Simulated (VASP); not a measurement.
# LaSeBr: single point with PBE+D3(BJ)

LaSeBr, a slab with vacuum:

```
CELL_PARAMETERS angstrom
4.26350 0.00000 0.00000
-2.13175 3.69230 0.00000
0.00000 0.00000 32.00000
ATOMIC_POSITIONS crystal
La 0.00000 0.00000 0.50458
Se 0.33333 0.66667 0.54998
Br 0.66667 0.33333 0.44544
```

This cell differs from its parent crystal: biaxial strain -0.040, then relaxed in part.

```
Program             : VASP 6.6.1
Task                : single point
Functional          : PBE
Dispersion          : D3(BJ)
Potentials or basis : VASP PAW PBE potentials, release 64 (La, Se, Br)
Cutoff              : 400 eV
k mesh              : 6 × 6 × 1
Occupations         : gaussian, width 0.02 eV
Spin                : no spin polarisation
```

The largest force is 0.010 eV/Å and the band gap on the k mesh is 3.06 eV. The dispersion energy per atom is -0.203 eV.

Forces in eV/Å, atoms in the order of the input:
```
La   0.000  0.000 -0.010
Se   0.000  0.000  0.004
Br   0.000  0.000  0.006
```

Levels at points of the mesh, in eV from the valence-band top:
| k point | band 8 | band 9 | band 10 | band 11 | band 12 | band 13 | band 14 | band 15 | band 16 | band 17 |
| --- | --- | --- | --- | --- | --- | --- | --- | --- | --- | --- |
| (0.00, 0.00, 0.00) | -1.85 | -1.85 | -0.50 | -0.11 | -0.11 | 3.60 | 3.77 | 3.77 | 3.83 | 3.92 |
| (0.50, 0.00, 0.00) | -2.07 | -1.93 | -0.72 | -0.02 | 0.00 | 3.06 | 3.69 | 3.70 | 3.84 | 3.91 |

It took 2.2 min on 1 thread of Intel(R) Xeon(R) Processor (Emerald Rapids), with other jobs on the host, peak memory 0.46 GiB.

Caveat: the cell differs from its parent crystal (biaxial strain -0.040, then relaxed in part); spin-orbit coupling is left out, which moves the levels of the heavy elements.
